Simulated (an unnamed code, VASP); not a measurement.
## PbS in VASP and in the unnamed code

```
Pb S
1.0
     0.00000    2.97057    2.97057
     2.97057    0.00000    2.97057
     2.97057    2.97057    0.00000
Pb S
1 1
Direct
  0.00000 0.00000 0.00000
  0.50000 0.50000 0.50000
```

Alike in both runs: task single point; functional LDA; k mesh 8 × 8 × 8; no spin polarisation.

|  | VASP | unnamed code |
| --- | --- | --- |
| version | VASP 6.6.1 | unnamed code |
| potentials or method | VASP PAW LDA potentials, release 64 (Pb_d, S) | plane waves, PAW |
| plane-wave cutoff (eV) | 520 | 420 |
| occupations | gaussian, width 0.01 eV | fixed |
| valence electrons in the cell | 20 | 20 |

VASP gave:

```
gap on the k mesh at the Fermi level (eV) : 0.22
pressure (GPa)                            : -2.8
```

Q: What did the unnamed code give for the same quantities?

A: gap on the k mesh at the Fermi level (eV): 0.25; pressure (GPa): -2.8.

LDA's correlation is that of Perdew and Zunger in VASP and of Perdew and Wang (1992) in the unnamed code.

Neither program's run includes spin-orbit coupling.

How long it took:

|  | VASP | unnamed code |
| --- | --- | --- |
| wall time | not given | 2 s |
| run on | 1 core | 2 threads |
| processor | Intel Xeon Platinum 8559C (Emerald Rapids) | not recorded |
| launch command | `mpirun -np 1 vasp_std > vasp.out` | `dft run input.yaml --threads 2 --pin off --max-ram 2211MiB --backend cpu --events-out ev --progress --plain --runs-dir out` |

Each run was timed once on a shared host, so it is rough. A run may also have computed things that aren't shown. The unnamed code was a development build.
